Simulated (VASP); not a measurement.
# SiO2: single point with PBEsol

SiO2:

```
CELL_PARAMETERS angstrom
5.07972 0.00000 0.00000
-2.53986 4.39916 0.00000
0.00000 0.00000 5.55901
ATOMIC_POSITIONS crystal
Si 0.48664 0.00000 0.00000
Si 0.51336 0.51336 0.33333
Si 0.00000 0.48664 0.66667
O 0.41546 0.23634 0.14328
O 0.23634 0.41546 0.52339
O 0.76366 0.17912 0.80995
O 0.58454 0.82088 0.19005
O 0.82088 0.58454 0.47661
O 0.17912 0.76366 0.85672
```

This cell differs from its parent crystal: mode 1 (-64.3 1/cm) frozen in, largest displacement +0.195 Å.

- Program: VASP 6.6.1
- Task: single point
- Functional: PBEsol
- Potentials or basis: VASP PAW PBE potentials, release 64 (Si, O)
- Cutoff: 600 eV
- k mesh: 6 × 6 × 4
- Occupations: gaussian, width 0.05 eV
- Spin: no spin polarisation

```json
{
 "Pressure": "-2.6 GPa",
 "Largest force": "0.103 eV/Å",
 "Band gap on the k mesh": "5.50 eV, indirect (least direct gap 5.80 eV)"
}
```

Forces in eV/Å, atoms in the order of the input:
```
Si  -0.031  0.000  0.000
Si   0.015  0.027  0.000
Si   0.015 -0.027  0.000
O    0.091  0.043  0.023
O   -0.009  0.101 -0.023
O   -0.083  0.058  0.023
O   -0.083 -0.058 -0.023
O   -0.009 -0.101  0.023
O    0.091 -0.043 -0.023
```

Levels at points of the mesh, in eV from the valence-band top:
| k point | band 20 | band 21 | band 22 | band 23 | band 24 | band 25 | band 26 | band 27 | band 28 | band 29 |
| --- | --- | --- | --- | --- | --- | --- | --- | --- | --- | --- |
| (0.00, 0.00, 0.00) | -0.95 | -0.95 | -0.40 | -0.40 | -0.30 | 5.50 | 8.83 | 8.83 | 9.01 | 9.01 |
| (0.50, 0.00, 0.00) | -1.12 | -1.08 | -0.90 | -0.30 | 0.00 | 7.57 | 8.39 | 9.31 | 9.40 | 9.65 |
| (0.00, 0.00, 0.50) | -1.70 | -1.13 | -0.21 | -0.04 | -0.04 | 7.35 | 7.35 | 8.40 | 9.48 | 9.48 |
| (0.50, 0.00, 0.50) | -1.24 | -0.87 | -0.71 | -0.66 | -0.28 | 8.21 | 8.79 | 9.15 | 9.30 | 9.72 |

It took 2.1 min on 1 thread of Intel Xeon 6975P-C, with other jobs on the host, peak memory 0.32 GiB.

Caveat: the cell differs from its parent crystal (mode 1 (-64.3 1/cm) frozen in, largest displacement +0.195 Å); the PAW data sets were made with another functional, which shifts forces and pressure a little. A k mesh can miss the band edges.
